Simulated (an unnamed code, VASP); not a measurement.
# Two plane-wave programs on Y3W

```xyz
4
Lattice="4.6982 0.0000 0.0000 0.0000 4.6982 0.0000 0.0000 0.0000 4.6982" Properties=species:S:1:pos:R:3 pbc="T T T"
Y     0.0000    2.3491    2.3491
Y     2.3491    0.0000    2.3491
Y     2.3491    2.3491    0.0000
W     0.0000    0.0000    0.0000
```

Alike in both runs: functional r2SCAN; k mesh 10 × 10 × 10; occupations gaussian, width 0.1 eV; no spin polarisation.

The unnamed code relaxed the structure, and its values are those at the end. VASP's run is a single point on that final structure, the one shown.

|  | VASP | unnamed code |
| --- | --- | --- |
| version | VASP 6.6.1 | unnamed code |
| potentials or method | VASP PAW PBE potentials, release 64 (Y_sv, W_sv) | scalar-relativistic, plane waves, PAW |
| plane-wave cutoff (eV) | 550 | 500 |
| valence electrons in the cell | 47 | 47 |

The unnamed code gave:

- gap on the k mesh at the Fermi level (eV): none
- pressure (GPa): 0.0

Task: Which values does VASP return?

Result: gap on the k mesh at the Fermi level (eV): none; pressure (GPa): 0.1.

VASP's potentials were made for PBE, not for r2SCAN. A gap of «none» marks a metal or a gap that the smearing closes. The functional is the same, so the differences come from potentials, cutoffs and numerics.

Spin-orbit coupling is off throughout.

Time and hardware:

- unnamed code: 88 s of wall time on 1 thread of an Intel Xeon Platinum 8259CL (Skylake/Cascade Lake), started by `dft run input.yaml --threads 1 --pin off --max-ram 2560MiB --backend cpu --events-out ev --progress --plain --runs-dir out`.

Each time is that of a single run on a host shared with other jobs, which can slow it. The unnamed code's time covers its whole relaxation, of 4 steps. The unnamed code was a development build.
